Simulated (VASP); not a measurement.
Input of a VASP 6.6.1 run:

File INCAR:

```
SYSTEM = Cs
  ALGO = Normal
  EDIFF = 1E-6
  ENCUT = 500
  GGA = PS
  GGA_COMPAT = .False.
  ISIF = 2
  ISMEAR = 0
  LASPH = .True.
  LCHARG = .False.
  LREAL = .False.
  LWAVE = .False.
  NBANDS = 10
  NELM = 120
  PREC = Accurate
  SIGMA = 0.1
```

KPOINTS

```
k-points
0
Gamma
  12 12 12
  0 0 0
```

POSCAR

```
Cs
1.0
    0.0000000000      3.7882795112      3.7882795112
    3.7882795112      0.0000000000      3.7882795112
    3.7882795112      3.7882795112      0.0000000000
Cs
1
Direct
    0.0000000000      0.0000000000      0.0000000000
```

Potentials or basis: VASP PAW PBE potentials, release 64 (Cs_sv).

The run is started by

```bash
$ cat potpaw_PBE.64/Cs_sv/POTCAR > POTCAR
$ mpirun -np 1 vasp_std > vasp.out
```

Problem. Predict the band gap on the k mesh.

Solution. Zero (an odd number of electrons rules out a gap without spin polarisation).

Problem. Estimate the pressure.

Solution. 0.0 GPa.

Caveat: the PAW data sets were made with another functional, which shifts forces and pressure a little; spin-orbit coupling is left out, which moves the levels of the heavy elements.

Cost: the PBEsol single point behind this took 37 s (wall time) on one MPI rank of Intel Xeon 8481C. The host was shared with other jobs, which can slow a run.
